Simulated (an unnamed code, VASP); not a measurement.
**One calculation of SnS3, two programs**

The input INCAR:

```
ALGO = Normal ; EDIFF = 1E-7
EDIFFG = -0.01 ; ENCUT = 500
GGA = PE ; GGA_COMPAT = F
IBRION = 2 ; ISIF = 3
ISMEAR = 0 ; LASPH = T
LCHARG = F ; LREAL = F
LWAVE = F ; NELM = 120
NELMIN = 4 ; NSW = 100
PREC = Accurate ; SIGMA = 0.1
```

The input KPOINTS:

```
k-points
0
Gamma
  12 12 12
```

The input POSCAR:

```
SnS3
1.0
    0.0000000000      3.3515493242      3.3515493242
    3.3515493242      0.0000000000      3.3515493242
    3.3515493242      3.3515493242      0.0000000000
Sn S
1 3
Direct
    0.5000000000      0.5000000000      0.5000000000
    0.0000000000      0.0000000000      0.0000000000
    0.2500000000      0.2500000000      0.2500000000
    0.7500000000      0.7500000000      0.7500000000
```

Input for the unnamed code:

```yaml
crystal:
  lattice:
    - [0.0, 3.3515493242, 3.3515493242]
    - [3.3515493242, 0.0, 3.3515493242]
    - [3.3515493242, 3.3515493242, 0.0]
  atoms:
    - { symbol: Sn, position: [0.5, 0.5, 0.5] }
    - { symbol: S, position: [0.0, 0.0, 0.0] }
    - { symbol: S, position: [0.25, 0.25, 0.25] }
    - { symbol: S, position: [0.75, 0.75, 0.75] }
basis:
  ecutwfc: 420
kpoints:
  mp_grid: { grid: [12, 12, 12] }
hamiltonian:
  xc: pbe
scf:
  occupations: { method: gaussian, width: 0.1 }
output:
  forces: true
  stress: true
  eigenvalues: true
  write_density: true
  write_potential: true
  elf: true
  volumetric_format: npy
relax:
  adjacent_minimum: "off"
  f_tol: 0.01
  max_steps: 80
  cell: { stress_tol: 0.05 }
```

Alike in both runs: task relaxation of cell and atoms; functional PBE; k mesh 12 × 12 × 12; occupations gaussian, width 0.1 eV; no spin polarisation.

|  | VASP | unnamed code |
| --- | --- | --- |
| version | VASP 6.6.1 | unnamed code |
| potentials or method | VASP PAW PBE potentials, release 64 (Sn_d, S) | scalar-relativistic, plane waves, PAW |
| plane-wave cutoff (eV) | 500 | 420 |
| valence electrons in the cell | 32 | 32 |

The unnamed code gave:

| Quantity | Value |
| --- | --- |
| gap on the k mesh at the Fermi level, each at its own relaxed structure (eV) | none |
| relaxed volume (Å³/atom) | 18.57 |
| relaxed length of the cell vector where the two differ most in proportion (Å) | 4.718 |

**Question.** What did VASP give for the same quantities?

**Answer.** gap on the k mesh at the Fermi level, each at its own relaxed structure (eV): none; relaxed volume (Å³/atom): 18.54; relaxed length of the cell vector where the two differ most in proportion (Å): 4.716.

A gap of «none» marks a metal or a gap that the smearing closes.

How long it took:

- unnamed code: 59 s of wall time on 1 thread of an Intel Xeon at 2.5 GHz (Skylake/Cascade Lake), started by `dft run input.yaml --threads 1 --pin off --max-ram 2560MiB --backend cpu --events-out ev --progress --plain --runs-dir out`.

Each time is that of a single run on a host shared with other jobs, which can slow it. The unnamed code's time covers its whole relaxation, of 4 steps. The unnamed code was a development build.
